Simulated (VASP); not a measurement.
Here is a VASP 6.6.1 calculation.

The input INCAR:

```
PREC = Accurate ; ENCUT = 600
EDIFF = 1E-6 ; ISMEAR = -1
SIGMA = 0.1 ; LREAL = F
LASPH = T ; NELM = 120
ALGO = Normal ; ISIF = 2
LWAVE = F ; LCHARG = F
GGA = PS ; NBANDS = 16
GGA_COMPAT = F
```

File KPOINTS:

```
regular mesh
0
Gamma
  11 11 11
```

Contents of POSCAR:

```
WC
1.0
    0.0000000000      2.1705341624      2.1705341624
    2.1705341624      0.0000000000      2.1705341624
    2.1705341624      2.1705341624      0.0000000000
W C
1 1
Direct
    0.0000000000      0.0000000000      0.0000000000
    0.5000000000      0.5000000000      0.5000000000
```

Potentials or basis: VASP PAW PBE potentials, release 64 (W_sv, C).

The run is started by

```bash
$ cat potpaw_PBE.64/W_sv/POTCAR potpaw_PBE.64/C/POTCAR > POTCAR
$ mpirun -np 1 vasp_std > vasp.out
```

**Question.** What does it give for the band gap on the k mesh?

**Answer.** Zero (bands 9 and 10 overlap by 3.22 eV).

**Question.** Estimate the pressure.

**Answer.** 2.5 GPa.

Caveat: the PAW data sets were made with another functional, which shifts forces and pressure a little; spin-orbit coupling is left out, which moves the levels of the heavy elements.

Timing: the PBEsol single point behind this (2 atoms in its input) took 25 s (wall time) on one MPI rank of Intel Xeon 8481C. The host was shared with other jobs, which can slow a run.
